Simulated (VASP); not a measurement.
Set up this calculation in VASP 6.6.1, as the native input.

```yaml
Task: single point
Functional: PBEsol
Potentials_or_basis: VASP PAW PBE potentials, release 64 (Cr_pv, Se, Te)
Cutoff: 520 eV
k_mesh: 12 × 12 × 1
Occupations: fermi-dirac, width 0.02 eV
Spin: no spin polarisation
Dipole_correction: yes
Further_INCAR_settings: ALGO = Normal; EDIFF = 1e-07; NBANDS = 19
```

The structure of CrTeSe lies in POSCAR:

```
CrTeSe
1.0
    3.2892508782      0.0000000000      0.0000000000
   -1.6446254391      2.8485748199      0.0000000000
    0.0000000000      0.0000000000     30.7528300408
Cr Se Te
1 1 1
Direct
    0.3333333333      0.6666666667      0.2955282653
    0.6666666667      0.3333333333      0.3442189712
    0.6666666667      0.3333333333      0.2382207412
```

One way to write it, as run:

INCAR

```
PREC = Accurate
ENCUT = 520
EDIFF = 1E-7
ISMEAR = -1
SIGMA = 0.02
LREAL = F
LASPH = T
NELM = 80
ALGO = Normal
ISIF = 2
LWAVE = F
LCHARG = F
LDIPOL = T
IDIPOL = 3
DIPOL = 0.5 0.5 0.293
GGA = PS
NBANDS = 19
```

KPOINTS

```
Automatic mesh
0
Gamma
  12 12 1
```

Potentials or basis: VASP PAW PBE potentials, release 64 (Cr_pv, Se, Te).

Command:

```sh
$ cat potpaw_PBE.64/Cr_pv/POTCAR potpaw_PBE.64/Se/POTCAR potpaw_PBE.64/Te/POTCAR > POTCAR
$ mpirun -np 1 vasp_std > vasp.out
```

It gave:

- Largest force: 0.020 eV/Å
- Band gap on the k mesh: 0.72 eV

Caveat: semilocal functionals underestimate gaps, and a narrow one can read as zero; the PAW data sets were made with another functional, which shifts forces and pressure a little; spin-orbit coupling is left out, which moves the levels of the heavy elements.

Wall time 3.8 min on 1 thread of Oxide Virtual Turin-like Processor (shared host), peak memory 0.42 GiB.
